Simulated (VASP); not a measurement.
# HPbNO4 (P1) in VASP: settings compared

HPbNO4 is run at these levels: PBE, PBEsol+D3(BJ); tasks: single point, relaxation of cell and atoms.

Everything below comes from runs of VASP 6.6.1. Logs are shortened: lines on timing, memory, paths and dates and some standing lists are left out, and cuts for length are marked.

**1. The cell of the first run**

The typed cell holds 7 atoms: a = 3.858 Å, b = 5.535 Å, c = 6.055 Å, α = 106.62°, β = 93.97°, γ = 90.45°.

**2. Single point, PBE**

INCAR reads:

```
SYSTEM = HPbNO4
  PREC = Accurate
  ENCUT = 1340
  EDIFF = 1E-6
  ISMEAR = -1
  SIGMA = 0.05
  LREAL = .False.
  LASPH = .True.
  NELM = 120
  ALGO = Normal
  ISIF = 2
  LWAVE = .False.
  LCHARG = .False.
  GGA = PE
  NBANDS = 31
  GGA_COMPAT = .False.
```

KPOINTS reads:

```
regular mesh
0
Gamma
  5 3 3
  0 0 0
```

POSCAR reads:

```
HPbNO4
1.0
    3.8540400000      0.1438400000      0.0901200000
   -0.2532000000      5.5269800000      0.1647100000
   -0.4819700000     -1.9272000000      5.7202500000
H Pb N O
1 1 1 4
Direct
    0.1091300000      0.6571800000      0.5446300000
    0.6102900000      0.5212700000      0.1510000000
    0.9158000000      0.9626300000      0.9586700000
    0.0138400000      0.1363900000      0.8808400000
    0.7239800000      0.0105700000      0.1285800000
    0.0038900000      0.7373200000      0.8704300000
    0.1192700000      0.5932400000      0.3765100000
```

Potentials or basis: VASP PAW PBE potentials, release 64 (H_h, Pb_d, N_h, O_h).

On the command line:

```sh
$ cat potpaw_PBE.64/H_h/POTCAR potpaw_PBE.64/Pb_d/POTCAR potpaw_PBE.64/N_h/POTCAR potpaw_PBE.64/O_h/POTCAR > POTCAR
$ mpirun -np 1 vasp_std > vasp.out
```

OUTCAR:

```text
SYSTEM = HPbNO4
   PREC = Accurate
   ENCUT = 1340
   EDIFF = 1E-6
   ISMEAR = -1
   LREAL = .False.
   LASPH = .True.
   NELM = 120
   ISIF = 2
   GGA = PE

 ion  position               nearest neighbor table
   1  0.109  0.657  0.545-   7 0.98
   2  0.610  0.521  0.151-   7 2.28   7 2.38   5 2.78   5 2.83
   3  0.916  0.963  0.959-   4 1.25   6 1.27   5 1.28
   4  0.014  0.136  0.881-   3 1.25
   5  0.724  0.011  0.129-   3 1.28   2 2.78   2 2.83
   6  0.004  0.737  0.870-   3 1.27
   7  0.119  0.593  0.377-   1 0.98   2 2.28   2 2.38

  LATTYP: Found a triclinic cell.
 ALAT       =     6.9506566964
 B/A-ratio  =     0.5550232440
 C/A-ratio  =     0.7963604173
 COS(alpha) =     0.0077737674
 COS(beta)  =     0.2535091708
 COS(gamma) =     0.4946358889

  Lattice vectors:

 A1 = (  -3.3720700000,   1.7833600000,  -5.8103700000)
 A2 = (  -3.8540400000,  -0.1438400000,  -0.0901200000)
 A3 = (  -0.2532000000,   5.5269800000,   0.1647100000)

Analysis of symmetry for initial positions (statically):
=====================================================================
 Subroutine PRICEL returns:
 Original cell was already a primitive cell.

 Routine SETGRP: Setting up the symmetry group for a
 triclinic supercell.

 Subroutine GETGRP returns: Found  1 space group operations
 (whereof  1 operations were pure point group operations)
 out of a pool of  2 trial point group operations.

The static configuration has the point symmetry C_1 .

Analysis of symmetry for dynamics (positions and initial velocities):
=====================================================================
 Subroutine PRICEL returns:
 Original cell was already a primitive cell.

 Routine SETGRP: Setting up the symmetry group for a
 triclinic supercell.

 Subroutine GETGRP returns: Found  1 space group operations
 (whereof  1 operations were pure point group operations)
 out of a pool of  2 trial point group operations.

The dynamic configuration has the point symmetry C_1 .

 Subroutine INISYM returns: Found  1 space group operations
 (whereof  1 operations are pure point group operations),
 and found     1 'primitive' translations

----------------------------------------------------------------------------------------

                                     Primitive cell

  volume of cell :     123.5525

  direct lattice vectors                    reciprocal lattice vectors
     3.854040000  0.143840000  0.090120000     0.258457951  0.011080161  0.025509840
    -0.253200000  5.526980000  0.164710000    -0.008065233  0.178786348  0.059555063
    -0.481970000 -1.927200000  5.720250000    -0.003839658 -0.005322572  0.172700798

  length of vectors
     3.857776028  5.535227867  6.055382315     0.259950062  0.188617103  0.172825456

  position of ions in fractional coordinates (direct lattice)
     0.109130000  0.657180000  0.544630000
     0.610290000  0.521270000  0.151000000
     0.915800000  0.962630000  0.958670000
     0.013840000  0.136390000  0.880840000
     0.723980000  0.010570000  0.128580000
     0.003890000  0.737320000  0.870430000
     0.119270000  0.593240000  0.376510000

  ion indices of the primitive-cell ions
   primitive index   ion index
                 1           1
                 2           2
                 3           3
                 4           4
                 5           5
                 6           6
                 7           7

----------------------------------------------------------------------------------------

 KPOINTS: regular mesh

Automatic generation of k-mesh.
 Grid dimensions read from file:
 generate k-points for:    5    3    3

 Generating k-lattice:

  Cartesian coordinates                     Fractional coordinates (reciprocal lattice)
     0.051691590  0.002216032  0.005101968     0.200000000  0.000000000  0.000000000
    -0.002688411  0.059595449  0.019851688    -0.000000000  0.333333333  0.000000000
    -0.001279886 -0.001774191  0.057566933    -0.000000000 -0.000000000  0.333333333

  Length of vectors
     0.051990012  0.062872368  0.057608485

  Shift w.r.t. Gamma in fractional coordinates (k-lattice)
     0.000000000  0.000000000  0.000000000

 Subroutine IBZKPT returns following result:
 ===========================================

 Found     23 irreducible k-points:

 Following reciprocal coordinates:
            Coordinates               Weight
  0.000000  0.000000  0.000000      1.000000
  0.200000  0.000000  0.000000      2.000000
  0.400000  0.000000  0.000000      2.000000
  0.000000  0.333333  0.000000      2.000000
  0.200000  0.333333  0.000000      2.000000
  0.400000  0.333333  0.000000      2.000000
[... 15 lines left out ...]
 -0.400000 -0.333333  0.333333      2.000000
 -0.200000 -0.333333  0.333333      2.000000
   k-points           NKPTS =     23   k-points in BZ     NKDIM =     23   number of bands    NBANDS=     31
   number of dos      NEDOS =    301   number of ions     NIONS =      7
   total plane-waves  NPLWV = 241920
   dimension x,y,z NGX =    48 NGY =   70 NGZ =   72
   dimension x,y,z NGXF=    96 NGYF=  140 NGZF=  144
   ions per type =               1   1   1   4
   NGX,Y,Z   is equivalent  to a cutoff of  20.68, 21.02, 19.77 a.u.
   NGXF,Y,Z  is equivalent  to a cutoff of  41.37, 42.05, 39.53 a.u.
 SYSTEM =  HPbNO4
   PREC   = accura    normal or accurate (medium, high low for compatibility)
   ISTART =      0    job   : 0-new  1-cont  2-samecut
   ICHARG =      2    charge: 1-file 2-atom 10-const
   ISPIN  =      1    spin polarized calculation?
   LNONCOLLINEAR =      F non collinear calculations
   LSORBIT =      F    spin-orbit coupling
   LASPH  =      T    aspherical Exc in radial PAW
   ENCUT  = 1340.0 eV  98.49 Ry    9.92 a.u.  11.51 16.52 18.07*2*pi/ulx,y,z
   NELM   =    120;   NELMIN=  2; NELMDL= -5     # of ELM steps
   EDIFF  = 0.1E-05   stopping-criterion for ELM
   LREAL  =      F    real-space projection
   EDIFFG = 0.1E-04   stopping-criterion for IOM
   NSW    =      0    number of steps for IOM
   IBRION =     -1    ionic relax: 0-MD 1-quasi-New 2-CG
   NFREE  =      0    steps in history (QN), initial steepest desc. (CG)
   ISIF   =      2    stress and relaxation
   ISYM   =      2    0-nonsym 1-usesym 2-fastsym
   POTIM  = 0.5000    time-step for ionic-motion
   TEBEG  =    0.0;   TEEND  =   0.0 temperature during run
   PSTRESS=    0.0 pullay stress
   NELECT =      44.0000    total number of electrons
   NUPDOWN=      -1.0000    fix difference up-down
   EMIN   =  10.00;   EMAX   =-10.00  energy-range for DOS
   EFERMI =   0.00;   METHOD = LEGACY
   ISMEAR =    -1;   SIGMA  =   0.05  broadening in eV -4-tet -1-fermi 0-gaus
   EFERMI_NEDOS =   21; number of points for ismear=-14 and -15
   IALGO  =     38    algorithm
   IMIX   =      4    mixing-type and parameters
     AMIX     =   0.40;   BMIX     =  1.00
     AMIX_MAG =   1.60;   BMIX_MAG =  1.00
  volume/ion in A,a.u.               =      17.65       119.11
  Fermi-wavevector in a.u.,A,eV,Ry     =   1.160402  2.192842 18.320693  1.346533
  Thomas-Fermi vector in A             =   2.296985
   LORBIT       =      0    0 simple, 1 ext, 2 COOP (PROOUT), +10 PAW based schemes
   GGA     = PE    functional components
   LHFCALC =     F    Hartree Fock is set to
   AEXX    =    0.0000 exact exchange contribution
   IVDW    =     0    specifies the selected vdW correction
   LEPSILON=     F    determine dielectric tensor
   LRPA    =     F    only Hartree local field effects (RPA)
 non-spin polarized calculation
  energy-cutoff  :     1340.00
  volume of cell :      123.55
 maximum number of plane-waves:     13788
 NGX is ok and might be reduce to    48

 number of electron      44.0000001 magnetization

 Free energy of the ion-electron system (eV)
  ---------------------------------------------------
  ext. energy  EPLUGINS =         0.00000000
  ---------------------------------------------------
  free energy    TOTEN  =       -40.69421700 eV

  energy without entropy =      -40.69421700  energy(sigma->0) =      -40.69421700

 E-fermi :   0.6425     XC(G=0):  -7.5595

 val. band max:       -0.4621641034   @ k =  -0.4000  -0.3333   0.3333
 cond. band min:       2.7607986784   @ k =   0.4000   0.0000   0.3333
 fundamental gap:      3.2229627818
 Fermi energy:         0.6425357959

 k-point     1 :       0.0000    0.0000    0.0000
  band No.  band energies     occupation
      1     -26.0672      2.00000
      2     -20.6712      2.00000
      3     -20.4367      2.00000
      4     -17.8980      2.00000
      5     -15.4744      2.00000
      6     -15.4512      2.00000
[... 23 lines left out ...]
     30       9.7442      0.00000
     31      10.3977      0.00000

 k-point     2 :       0.2000    0.0000    0.0000
  band No.  band energies     occupation
      1     -26.0545      2.00000
      2     -20.6674      2.00000
      3     -20.4528      2.00000
      4     -17.8974      2.00000
      5     -15.4745      2.00000
      6     -15.4715      2.00000
[... 23 lines left out ...]
     30       9.9614      0.00000
     31      10.6333      0.00000

 k-point     3 :       0.4000    0.0000    0.0000
  band No.  band energies     occupation
      1     -26.0337      2.00000
      2     -20.6620      2.00000
      3     -20.4783      2.00000
      4     -17.8997      2.00000
      5     -15.4818      2.00000
      6     -15.4741      2.00000
[... 23 lines left out ...]
     30      10.3099      0.00000
     31      10.6651      0.00000

 k-point     4 :       0.0000    0.3333    0.0000
  band No.  band energies     occupation
      1     -26.0644      2.00000
      2     -20.6848      2.00000
      3     -20.4312      2.00000
      4     -17.8954      2.00000
      5     -15.4812      2.00000
      6     -15.4569      2.00000
[... 23 lines left out ...]
     30      10.4015      0.00000
     31      10.9059      0.00000

 k-point     5 :       0.2000    0.3333    0.0000
  band No.  band energies     occupation
      1     -26.0519      2.00000
      2     -20.6799      2.00000
      3     -20.4470      2.00000
      4     -17.8956      2.00000
      5     -15.4844      2.00000
      6     -15.4790      2.00000
[... 23 lines left out ...]
     30      10.3241      0.00000
     31      11.0326      0.00000
[... 508 lines left out ...]
     30       9.9732      0.00000
     31      10.9652      0.00000

 k-point    21 :       0.4000   -0.3333    0.3333
  band No.  band energies     occupation
      1     -26.0314      2.00000
      2     -20.6717      2.00000
      3     -20.4728      2.00000
      4     -17.8995      2.00000
      5     -15.4951      2.00000
      6     -15.4782      2.00000
[... 23 lines left out ...]
     30       9.5895      0.00000
     31      10.1676      0.00000

 k-point    22 :      -0.4000   -0.3333    0.3333
  band No.  band energies     occupation
      1     -26.0314      2.00000
      2     -20.6720      2.00000
      3     -20.4726      2.00000
      4     -17.8999      2.00000
      5     -15.4952      2.00000
      6     -15.4783      2.00000
[... 23 lines left out ...]
     30       9.8464      0.00000
     31      10.3700      0.00000

 k-point    23 :      -0.2000   -0.3333    0.3333
  band No.  band energies     occupation
      1     -26.0518      2.00000
      2     -20.6791      2.00000
      3     -20.4471      2.00000
      4     -17.8983      2.00000
      5     -15.4845      2.00000
      6     -15.4788      2.00000
[... 23 lines left out ...]
     30      10.3713      0.00000
     31      11.1625      0.00000

------------------------ aborting loop because EDIFF is reached ----------------------------------------

  FORCE on cell =-STRESS in cart. coord.  units (eV):
  Direction    XX          YY          ZZ          XY          YZ          ZX
  --------------------------------------------------------------------------------------
  -------------------------------------------------------------------------------------
  Total       -0.1186343     -0.1729723     -0.1053796      0.0108228      0.0171780      0.0247596
  in kB       -1.5383995     -2.2430314     -1.3665180      0.1403450      0.2227575      0.3210718
  external PRESSURE =      -1.7159830 kB  Pullay stress =       0.0000000 kB

 VOLUME and BASIS-vectors are now :
 -----------------------------------------------------------------------------
  energy-cutoff  :     1340.00
  volume of cell :      123.55
      direct lattice vectors                 reciprocal lattice vectors
     3.854040000  0.143840000  0.090120000     0.258457951  0.011080161  0.025509840
    -0.253200000  5.526980000  0.164710000    -0.008065233  0.178786348  0.059555063
    -0.481970000 -1.927200000  5.720250000    -0.003839658 -0.005322572  0.172700798

 POSITION                                       TOTAL-FORCE (eV/Angst)
 -----------------------------------------------------------------------------------
     -0.00830      2.59831      3.23350         0.000261     -0.000964      0.002425
      2.14732      2.67783      1.00462        -0.007545     -0.000132     -0.018084
      2.82374      3.60462      5.72492         0.008787     -0.005882     -0.009775
     -0.40573     -0.94174      5.06234        -0.001114     -0.001620      0.002533
      2.72560     -0.08524      0.80250        -0.004663      0.000207      0.002990
     -0.59122      2.39822      5.10087        -0.003492      0.007705      0.005953
      0.12800      2.57037      2.26219         0.007767      0.000687      0.013958
 -----------------------------------------------------------------------------------
    total drift:                               -0.000437      0.000129      0.000020

  FREE ENERGIE OF THE ION-ELECTRON SYSTEM (eV)
  ---------------------------------------------------
  free  energy   TOTEN  =       -40.6942170026 eV

  energy  without entropy=      -40.6942170026  energy(sigma->0) =      -40.69421700
```

Run time: 3.5 min. Hardware: 1 thread of Intel Xeon Platinum 8559C (Emerald Rapids), shared host; peak memory 0.75 GiB.

What came out:

```yaml
Free_energy: -40.6942 eV
Pressure: -0.2 GPa
Largest_force: 0.020 eV/Å
Band_gap_on_the_k_mesh: 3.22 eV (least direct gap 3.33 eV)
```

Forces on the atoms (eV/Å):
```
H    0.000 -0.001  0.002
Pb  -0.008  0.000 -0.018
N    0.009 -0.006 -0.010
O   -0.001 -0.002  0.003
O   -0.005  0.000  0.003
O   -0.003  0.008  0.006
O    0.008  0.001  0.014
```

Levels at points of the mesh, in eV from the valence-band top:
| k point | band 18 | band 19 | band 20 | band 21 | band 22 | band 23 | band 24 | band 25 | band 26 | band 27 |
| --- | --- | --- | --- | --- | --- | --- | --- | --- | --- | --- |
| (0.00, 0.00, 0.00) | -1.82 | -1.64 | -1.42 | -0.64 | -0.36 | 3.55 | 4.43 | 5.89 | 6.08 | 7.92 |

Caveat: spin-orbit coupling is left out, which moves the levels of the heavy elements. A k mesh can miss the band edges.

**3. Relaxation of cell and atoms, PBE**

INCAR reads:

```
PREC = Accurate ; ENCUT = 600
EDIFF = 1E-7 ; ISMEAR = -1
SIGMA = 0.05 ; LREAL = F
LASPH = T ; NELM = 80
ALGO = Normal ; ISIF = 3
LWAVE = F ; LCHARG = F
GGA = PE ; IBRION = 2
NSW = 60 ; EDIFFG = -0.01
```

KPOINTS reads:

```
Automatic mesh
0
Gamma
  5 4 4
```

POSCAR is that of step 2.

Potentials or basis: VASP PAW PBE potentials, release 64 (H, Pb_d, N, O).

On the command line:

```sh
$ cat potpaw_PBE.64/H/POTCAR potpaw_PBE.64/Pb_d/POTCAR potpaw_PBE.64/N/POTCAR potpaw_PBE.64/O/POTCAR > POTCAR
$ mpirun -np 1 vasp_std > vasp.out
```

Run time: 26 min. Hardware: 1 thread of Intel Xeon Platinum 8488C (Sapphire Rapids), shared host; peak memory 0.39 GiB.

Results (log left out):

```yaml
Free_energy: -40.4250 eV
Relaxed_volume: 17.29 Å³/atom
Relaxed_cell: a = 3.836 Å, b = 5.521 Å, c = 5.975 Å, α = 106.31°, β = 94.35°, γ = 90.35°
Space_group_after_relaxing_to_0.1_Å: P1 (No. 1)
Energy_gained_by_relaxing: 0.8 meV/atom
Ionic_steps: 31
Pressure_after_relaxing: 0.0 GPa
Largest_force_after_relaxing: 0.010 eV/Å
Band_gap_on_the_k_mesh: 3.04 eV (least direct gap 3.07 eV)
```

Forces on the atoms (eV/Å):
```
H    0.002 -0.002 -0.004
Pb   0.004  0.000  0.000
N   -0.005  0.001 -0.002
O    0.002  0.005 -0.008
O   -0.004  0.001  0.007
O    0.005  0.001  0.003
O   -0.005 -0.007  0.003
```

Step by step:
```
step  energy change (eV)  largest force (eV/Å)  pressure (GPa)  volume (Å³)
   1              0.0000                0.4159            0.39       123.55
   2              0.0262                1.1758           -2.13       124.33
   3             -0.0030                0.0456           -0.24       123.74
   4             -0.0034                0.1143           -0.18       123.36
   5             -0.0034                0.1099           -0.18       123.37
   6             -0.0037                0.0967           -0.15       123.20
   7             -0.0043                0.0693           -0.04       122.69
   8             -0.0040                0.1334            0.19       121.66
   9             -0.0044                0.0524            0.04       122.32
  10             -0.0045                0.0457            0.02       122.24
  11             -0.0046                0.0621            0.01       122.16
  12             -0.0047                0.0377            0.00       122.10
  13             -0.0048                0.0452            0.00       121.98
  14             -0.0049                0.0324           -0.01       121.91
  15             -0.0050                0.0577           -0.04       121.70
  16             -0.0051                0.0524           -0.04       121.63
  17             -0.0052                0.0588           -0.04       121.49
  18             -0.0053                0.0518           -0.03       121.42
  19             -0.0055                0.0563           -0.01       121.22
  20             -0.0056                0.0866            0.00       121.12
  21             -0.0057                0.0295            0.03       121.04
  22             -0.0057                0.0217            0.05       120.98
  23             -0.0057                0.0197            0.04       120.98
  24             -0.0058                0.0150            0.03       121.00
  25             -0.0058                0.0246            0.01       121.03
  26             -0.0058                0.0193            0.02       121.02
  27             -0.0058                0.0188           -0.01       121.05
  28             -0.0058                0.0164            0.00       121.04
  29             -0.0058                0.0142           -0.01       121.05
  30             -0.0058                0.0109           -0.01       121.05
  31             -0.0058                0.0095            0.00       121.05
```

Final structure:
```cif
data_structure
_symmetry_space_group_name_H-M 'P 1'
_symmetry_Int_Tables_number 1
_cell_length_a 3.8362
_cell_length_b 5.5212
_cell_length_c 5.9746
_cell_angle_alpha 106.313
_cell_angle_beta 94.348
_cell_angle_gamma 90.347
_cell_volume 121.05
loop_
_atom_site_label
_atom_site_type_symbol
_atom_site_fract_x
_atom_site_fract_y
_atom_site_fract_z
_atom_site_occupancy
H1 H 0.10960 0.65747 0.54900 1
Pb1 Pb 0.60377 0.52033 0.14905 1
N1 N 0.91756 0.96289 0.95765 1
O1 O 0.01689 0.13740 0.87786 1
O2 O 0.72363 0.01080 0.12931 1
O3 O 0.00653 0.73609 0.86944 1
O4 O 0.11821 0.59362 0.37834 1
```

Levels at points of the mesh, in eV from the valence-band top:
```tsv
k point	band 19	band 20	band 21	band 22	band 23	band 24	band 25	band 26
(0.00, 0.00, 0.00)	-1.76	-1.49	-0.71	-0.50	3.33	4.40	5.84	5.98
(0.00, 0.50, 0.00)	-1.49	-1.14	-0.90	-0.65	3.39	4.33	4.69	7.54
(0.00, 0.00, 0.50)	-1.53	-1.27	-0.75	-0.47	3.18	3.77	5.82	7.11
(0.00, 0.50, 0.50)	-1.55	-1.02	-0.85	-0.63	3.36	4.04	4.68	7.50
```

Caveat: the standard files for N, O and F lose accuracy on very short bonds; spin-orbit coupling is left out, which moves the levels of the heavy elements. A k mesh can miss the band edges.

[end of part 1 of 2]
